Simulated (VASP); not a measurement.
# Al16W3Se6 (an interface model) (m.s) in VASP: single point with PBEsol+D4

Aim: the single point of Al16W3Se6 (an interface model) (m.s) with PBEsol+D4.

Everything below comes from runs of VASP 6.6.1. Logs are shortened: lines on timing, memory, paths and dates and some standing lists are left out, and cuts for length are marked.

**1. The cell of the first run**

The cell holds layers of an interface, 25 atoms: a = 5.629 Å, b = 5.629 Å, c = 27.159 Å, α = 90.00°, β = 90.00°, γ = 120.00°.

**2. Single point, PBEsol+D4**

Input file INCAR:

```
ALGO = Normal
DIPOL = 0.5 0.5 0.488
EDIFF = 1E-6
ENCUT = 400
GGA = PS
GGA_COMPAT = F
IDIPOL = 3
ISIF = 2
ISMEAR = 1
IVDW = 13
LASPH = T
LCHARG = F
LDIPOL = T
LREAL = F
LWAVE = F
NBANDS = 81
NELM = 120
NELMDL = -8
PREC = Accurate
SIGMA = 0.1
```

Input file KPOINTS:

```
k-points
0
Gamma
  6 6 1
```

Input file POSCAR:

```
Al16W3Se6
1.0
    0.0000000284      5.6290159447      0.0000000000
   -4.8748708206     -2.8145079477      0.0000000000
    0.0000000000      0.0000000000     27.1594718667
Al Se W
16 6 3
Direct
    0.0000000000      0.0000000000      0.2577369705
    0.0000000000      0.5000000000      0.2577369705
    0.5000000000      1.0000000000      0.2577369705
    0.5000000000      0.5000000000      0.2577369705
    0.3329909371      0.1669742231      0.3417471825
    0.3330257769      0.6660167141      0.3417471825
    0.8339832859      0.1670090629      0.3417471825
    0.8333333333      0.6666666667      0.3419169186
    0.6667955955      0.3320791297      0.4239514932
    0.6652835343      0.8332044045      0.4239514932
    0.1666666667      0.3333333333      0.4244360034
    0.1679208703      0.8347164657      0.4239514932
    0.0003226209      0.5008462414      0.5074542068
   -0.0008462414     -0.0005236205      0.5074542068
    0.5005236205      0.4996773791      0.5074542068
    0.5000000000      0.0000000000      0.5101961089
    0.1666666667      0.3333333333      0.6111454664
    0.8333333333      0.6666666667      0.6111891578
    0.5000000000      1.0000000000      0.6120832464
    0.1666666667      0.3333333333      0.7355528521
    0.8333333333      0.6666666667      0.7355513256
    0.5000000000      1.0000000000      0.7351008663
    0.4999301998      0.6648343458      0.6736178365
    0.1649041460      1.0000698002      0.6736178365
    0.8351656542      0.3350958540      0.6736178365
```

Potentials or basis: VASP PAW PBE potentials, release 64 (Al, Se, W_sv).

Launch:

```sh
> cat potpaw_PBE.64/Al/POTCAR potpaw_PBE.64/Se/POTCAR potpaw_PBE.64/W_sv/POTCAR > POTCAR
> mpirun -np 1 vasp_std > vasp.out
```

OUTCAR:

```text
EDIFF = 1E-6
   ENCUT = 400
   GGA = PS
   ISIF = 2
   ISMEAR = 1
   IVDW = 13
   LASPH = T
   LREAL = F
   NELM = 120
   NELMDL = -8
   PREC = Accurate

 ion  position               nearest neighbor table
   1  0.000  0.000  0.258-   5 2.80   7 2.80   8 2.80   2 2.81   2 2.81   3 2.81   3 2.81   4 2.81
                             4 2.81
   2  0.000  0.500  0.258-   7 2.80   6 2.80   8 2.80   1 2.81   1 2.81   4 2.81   4 2.81   3 2.81
                             3 2.81
   3  0.500  0.000  0.258-   6 2.80   7 2.80   5 2.80   4 2.81   4 2.81   1 2.81   1 2.81   2 2.81
                             2 2.81
   4  0.500  0.500  0.258-   6 2.80   5 2.80   8 2.80   3 2.81   3 2.81   2 2.81   2 2.81   1 2.81
                             1 2.81
   5  0.333  0.167  0.342-  12 2.76   9 2.76  11 2.77   1 2.80   4 2.80   3 2.80   6 2.81   7 2.81
                             8 2.81   8 2.81   6 2.82   7 2.82
   6  0.333  0.666  0.342-  10 2.76  12 2.76  11 2.77   4 2.80   2 2.80   3 2.80   5 2.81   7 2.81
                             8 2.81   8 2.81   5 2.82   7 2.82
   7  0.834  0.167  0.342-   9 2.76  10 2.76  11 2.77   2 2.80   1 2.80   3 2.80   5 2.81   6 2.81
                             8 2.81   8 2.81   5 2.82   6 2.82
   8  0.833  0.667  0.342-  10 2.76   9 2.76  12 2.76   1 2.80   4 2.80   2 2.80   7 2.81   6 2.81
                             5 2.81   7 2.81   6 2.81   5 2.81
   9  0.667  0.332  0.424-   7 2.76   8 2.76   5 2.76  13 2.79  15 2.79  10 2.80  12 2.80  11 2.81
                            11 2.82  10 2.83  12 2.83  16 2.85
  10  0.665  0.833  0.424-   6 2.76   8 2.76   7 2.76  15 2.79  14 2.79   9 2.80  12 2.80  11 2.81
                            11 2.82   9 2.83  12 2.83  16 2.85
  11  0.167  0.333  0.424-   5 2.77   6 2.77   7 2.77  14 2.78  15 2.78  13 2.78  12 2.81   9 2.81
                            10 2.81  12 2.82   9 2.82  10 2.82
  12  0.168  0.835  0.424-   5 2.76   8 2.76   6 2.76  14 2.79  13 2.79  10 2.80   9 2.80  11 2.81
                            11 2.82  10 2.83   9 2.83  16 2.85
  13  0.000  0.501  0.507-  11 2.78   9 2.79  12 2.79  14 2.81  15 2.81  16 2.81  16 2.82  14 2.82
                            15 2.82
  14  0.999  0.999  0.507-  11 2.78  12 2.79  10 2.79  13 2.81  15 2.81  16 2.81  16 2.82  13 2.82
                            15 2.82
  15  0.501  0.500  0.507-  11 2.78  10 2.79   9 2.79  13 2.81  14 2.81  16 2.81  16 2.82  13 2.82
                            14 2.82
  16  0.500  0.000  0.510-  19 2.77  15 2.81  14 2.81  13 2.81  15 2.82  14 2.82  13 2.82   9 2.85
                            12 2.85  10 2.85
  17  0.167  0.333  0.611-  24 2.53  23 2.53  25 2.53
  18  0.833  0.667  0.611-  23 2.53  24 2.53  25 2.53
  19  0.500  0.000  0.612-  23 2.52  24 2.52  25 2.52  16 2.77
  20  0.167  0.333  0.736-  24 2.52  23 2.52  25 2.52
  21  0.833  0.667  0.736-  23 2.52  24 2.52  25 2.52
  22  0.500  0.000  0.735-  23 2.52  24 2.52  25 2.52
  23  0.500  0.665  0.674-  20 2.52  21 2.52  22 2.52  19 2.52  18 2.53  17 2.53  24 3.24  25 3.24
                            25 3.24  24 3.24  24 3.27  25 3.27
  24  0.165  0.000  0.674-  20 2.52  21 2.52  22 2.52  19 2.52  18 2.53  17 2.53  25 3.24  23 3.24
                            25 3.24  23 3.24  23 3.27  25 3.27
  25  0.835  0.335  0.674-  20 2.52  21 2.52  22 2.52  19 2.52  18 2.53  17 2.53  24 3.24  23 3.24
                            23 3.24  24 3.24  23 3.27  24 3.27

  LATTYP: Found a hexagonal cell.
 ALAT       =     5.6290159447
 C/A-ratio  =     4.8249058332

  Lattice vectors:

 A1 = (   0.0000000284,   5.6290159447,   0.0000000000)
 A2 = (  -4.8748708206,  -2.8145079477,   0.0000000000)
 A3 = (   0.0000000000,   0.0000000000,  27.1594718667)

Analysis of symmetry for initial positions (statically):
=====================================================================
 Subroutine PRICEL returns:
 Original cell was already a primitive cell.

 Routine SETGRP: Setting up the symmetry group for a
 hexagonal supercell.

 Subroutine GETGRP returns: Found  3 space group operations
 (whereof  1 operations were pure point group operations)
 out of a pool of 24 trial point group operations.

The static configuration has the point symmetry C_1 .
 The point group associated with its full space group is C_3 .

Analysis of symmetry for dynamics (positions and initial velocities):
=====================================================================
 Subroutine PRICEL returns:
 Original cell was already a primitive cell.

 Routine SETGRP: Setting up the symmetry group for a
 hexagonal supercell.

 Subroutine GETGRP returns: Found  3 space group operations
 (whereof  1 operations were pure point group operations)
 out of a pool of 24 trial point group operations.

The dynamic configuration has the point symmetry C_1 .
 The point group associated with its full space group is C_3 .

 Subroutine INISYM returns: Found  3 space group operations
 (whereof  1 operations are pure point group operations),
 and found     1 'primitive' translations

----------------------------------------------------------------------------------------

                                     Primitive cell

  volume of cell :     745.2756

  direct lattice vectors                    reciprocal lattice vectors
     0.000000028  5.629015945  0.000000000    -0.102566820  0.177650945  0.000000000
[... 66 lines left out ...]
 Grid dimensions read from file:
 generate k-points for:    6    6    1

 Generating k-lattice:

  Cartesian coordinates                     Fractional coordinates (reciprocal lattice)
    -0.017094470  0.029608491  0.000000000     0.166666667  0.000000000  0.000000000
    -0.034188940  0.000000000  0.000000000    -0.000000000  0.166666667  0.000000000
     0.000000000  0.000000000  0.036819567     0.000000000  0.000000000  1.000000000

  Length of vectors
     0.034188940  0.034188940  0.036819567

  Shift w.r.t. Gamma in fractional coordinates (k-lattice)
     0.000000000  0.000000000  0.000000000

 Subroutine IBZKPT returns following result:
 ===========================================

 Found      8 irreducible k-points:

 Following reciprocal coordinates:
            Coordinates               Weight
  0.000000  0.000000  0.000000      1.000000
  0.166667  0.000000  0.000000      6.000000
  0.333333 -0.000000  0.000000      6.000000
  0.500000 -0.000000  0.000000      3.000000
  0.166667  0.166667  0.000000      6.000000
  0.333333  0.166667  0.000000      6.000000
 -0.333333  0.500000  0.000000      6.000000
  0.333333  0.333333  0.000000      2.000000
   k-points           NKPTS =      8   k-points in BZ     NKDIM =      8   number of bands    NBANDS=     81
   number of dos      NEDOS =    301   number of ions     NIONS =     25
   total plane-waves  NPLWV = 288000
   dimension x,y,z NGX =    40 NGY =   40 NGZ =  180
   dimension x,y,z NGXF=    80 NGYF=   80 NGZF=  360
   ions per type =              16   6   3
   NGX,Y,Z   is equivalent  to a cutoff of  11.81, 11.81, 11.02 a.u.
   NGXF,Y,Z  is equivalent  to a cutoff of  23.63, 23.63, 22.04 a.u.
 SYSTEM =  unknown system
   PREC   = accura    normal or accurate (medium, high low for compatibility)
   ISTART =      0    job   : 0-new  1-cont  2-samecut
   ICHARG =      2    charge: 1-file 2-atom 10-const
   ISPIN  =      1    spin polarized calculation?
   LNONCOLLINEAR =      F non collinear calculations
   LSORBIT =      F    spin-orbit coupling
   LASPH  =      T    aspherical Exc in radial PAW
   ENCUT  =  400.0 eV  29.40 Ry    5.42 a.u.   9.18  9.18 44.29*2*pi/ulx,y,z
   NELM   =    120;   NELMIN=  2; NELMDL= -8     # of ELM steps
   EDIFF  = 0.1E-05   stopping-criterion for ELM
   LREAL  =      F    real-space projection
   EDIFFG = 0.1E-04   stopping-criterion for IOM
   NSW    =      0    number of steps for IOM
   IBRION =     -1    ionic relax: 0-MD 1-quasi-New 2-CG
   NFREE  =      0    steps in history (QN), initial steepest desc. (CG)
   ISIF   =      2    stress and relaxation
   ISYM   =      2    0-nonsym 1-usesym 2-fastsym
   POTIM  = 0.5000    time-step for ionic-motion
   TEBEG  =    0.0;   TEEND  =   0.0 temperature during run
   PSTRESS=    0.0 pullay stress
   NELECT =     126.0000    total number of electrons
   NUPDOWN=      -1.0000    fix difference up-down
   EMIN   =  10.00;   EMAX   =-10.00  energy-range for DOS
   EFERMI =   0.00;   METHOD = LEGACY
   ISMEAR =     1;   SIGMA  =   0.10  broadening in eV -4-tet -1-fermi 0-gaus
   EFERMI_NEDOS =   21; number of points for ismear=-14 and -15
   IALGO  =     38    algorithm
   IMIX   =      4    mixing-type and parameters
     AMIX     =   0.40;   BMIX     =  1.00
     AMIX_MAG =   1.60;   BMIX_MAG =  1.00
  volume/ion in A,a.u.               =      29.81       201.17
  Fermi-wavevector in a.u.,A,eV,Ry     =   0.905231  1.710638 11.149199  0.819443
  Thomas-Fermi vector in A             =   2.028774
   LORBIT       =      0    0 simple, 1 ext, 2 COOP (PROOUT), +10 PAW based schemes
   GGA     = PS    functional components
   LHFCALC =     F    Hartree Fock is set to
   AEXX    =    0.0000 exact exchange contribution
   IVDW    =    13    specifies the selected vdW correction
   LEPSILON=     F    determine dielectric tensor
   LRPA    =     F    only Hartree local field effects (RPA)
 non-spin polarized calculation
 Methfessel and Paxton  Order N= 1 SIGMA  =   0.10
  energy-cutoff  :      400.00
  volume of cell :      745.28
 maximum number of plane-waves:     13582
 NGX is ok and might be reduce to    40
   NGX = 19   NGY = 19   NGZ = 89

 dipolmoment           0.000000      0.000000     -0.002805 electrons x Angstroem

 number of electron     126.0000011 magnetization

 dipolmoment           0.000000      0.000000      0.002463 electrons x Angstroem

 Free energy of the ion-electron system (eV)
  ---------------------------------------------------
  ext. energy  EPLUGINS =         0.00000000
  ---------------------------------------------------
  free energy    TOTEN  =      -132.07942090 eV

  energy without entropy =     -132.08056380  energy(sigma->0) =     -132.07980187

 E-fermi :   3.0808     XC(G=0):  -6.6853

 val. band max:        3.0723697567   @ k =  -0.3333   0.5000   0.0000
 cond. band min:       3.1008043282   @ k =   0.0000   0.0000   0.0000
 fundamental gap:      0.0284345714
 Fermi energy:         3.0807787256

 k-point     1 :       0.0000    0.0000    0.0000
  band No.  band energies     occupation
      1     -72.1404      2.00000
      2     -72.1263      2.00000
      3     -72.1263      2.00000
      4     -36.4598      2.00000
      5     -36.4525      2.00000
      6     -36.4283      2.00000
[... 613 lines left out ...]
     74       5.0971      0.00000
     75       5.1568      0.00000
 [bands above 75 left out]

------------------------ aborting loop because EDIFF is reached ----------------------------------------

 vacuum level on the upper side and lower side of the slab       (xc-potential included)        -0.157        -0.120

  DFT-D4 for vdW energy calculation

  Edisp (eV):   -5.03899

  FORCE on cell =-STRESS in cart. coord.  units (eV):
  Direction    XX          YY          ZZ          XY          YZ          ZX
  --------------------------------------------------------------------------------------
  -------------------------------------------------------------------------------------
  Total       0.17486     0.17486     0.82598     0.00000    -0.00000     0.00000
  in kB       0.37592     0.37592     1.77567     0.00000    -0.00000     0.00000
  external pressure =        0.84 kB  Pullay stress =        0.00 kB

 VOLUME and BASIS-vectors are now :
 -----------------------------------------------------------------------------
  energy-cutoff  :      400.00
  volume of cell :      745.28
      direct lattice vectors                 reciprocal lattice vectors
     0.000000028  5.629015945  0.000000000    -0.102566820  0.177650945  0.000000000
    -4.874870821 -2.814507948  0.000000000    -0.205133641  0.000000001  0.000000000
     0.000000000  0.000000000 27.159471867     0.000000000  0.000000000  0.036819567

 POSITION                                       TOTAL-FORCE (eV/Angst)
 -----------------------------------------------------------------------------------
      0.00000      0.00000      7.00000        -0.002993     -0.011843     -0.004448
     -2.43744     -1.40725      7.00000        -0.008760      0.008513     -0.004448
      0.00000      2.81451      7.00000        -0.000000     -0.000000      0.011597
     -2.43744      1.40725      7.00000         0.011753      0.003330     -0.004448
     -0.81398      1.40446      9.28167         0.001424      0.000560      0.003668
     -3.24675      0.00010      9.28167        -0.001197      0.000954      0.003668
[... 17 lines left out ...]
     -0.00034      0.92805     18.29510        -0.003985     -0.004943      0.051405
     -1.63355      3.75803     18.29510        -0.002288      0.005923      0.051405
 -----------------------------------------------------------------------------------
    total drift:                               -0.000004      0.000002     -0.000094

  FREE ENERGIE OF THE ION-ELECTRON SYSTEM (eV)
  ---------------------------------------------------
  free  energy   TOTEN  =      -137.1184070681 eV

  energy  without entropy=     -137.1195499629  energy(sigma->0) =     -137.11878803

 vacuum level on the upper side and lower side of the slab         6.778         6.827
```

It took 14 min on 1 thread of AMD EPYC 9R45 (Zen 5), shared host; peak memory 0.7 GiB.

What came out:

* Free energy: -137.1184 eV
* Largest force: 0.113 eV/Å
* Band gap on the k mesh: zero (band 63 reaches 3.40 eV, above the bottom of band 64 at 2.51 eV)
* Dispersion energy per atom: -0.202 eV

Forces in eV/Å, atoms in the order of the input:
```
Al  -0.003 -0.012 -0.004
Al  -0.009  0.009 -0.004
Al   0.000  0.000  0.012
Al   0.012  0.003 -0.004
Al   0.001  0.001  0.004
Al  -0.001  0.001  0.004
Al   0.000 -0.002  0.004
Al   0.000  0.000  0.014
Al   0.005  0.000 -0.009
Al  -0.002 -0.004 -0.009
Al   0.000  0.000  0.004
Al  -0.003  0.004 -0.009
Al  -0.002 -0.001 -0.017
Al   0.002 -0.001 -0.017
Al   0.000  0.002 -0.017
Al   0.000  0.000  0.005
Se   0.000  0.000 -0.113
Se   0.000  0.000 -0.107
Se   0.000  0.000 -0.081
Se   0.000  0.000  0.064
Se   0.000  0.000  0.054
Se   0.000  0.000  0.079
W    0.006 -0.001  0.051
W   -0.004 -0.005  0.051
W   -0.002  0.006  0.051
```

Caveat: the PAW data sets were made with another functional, which shifts forces and pressure a little; spin-orbit coupling is left out, which moves the levels of the heavy elements.
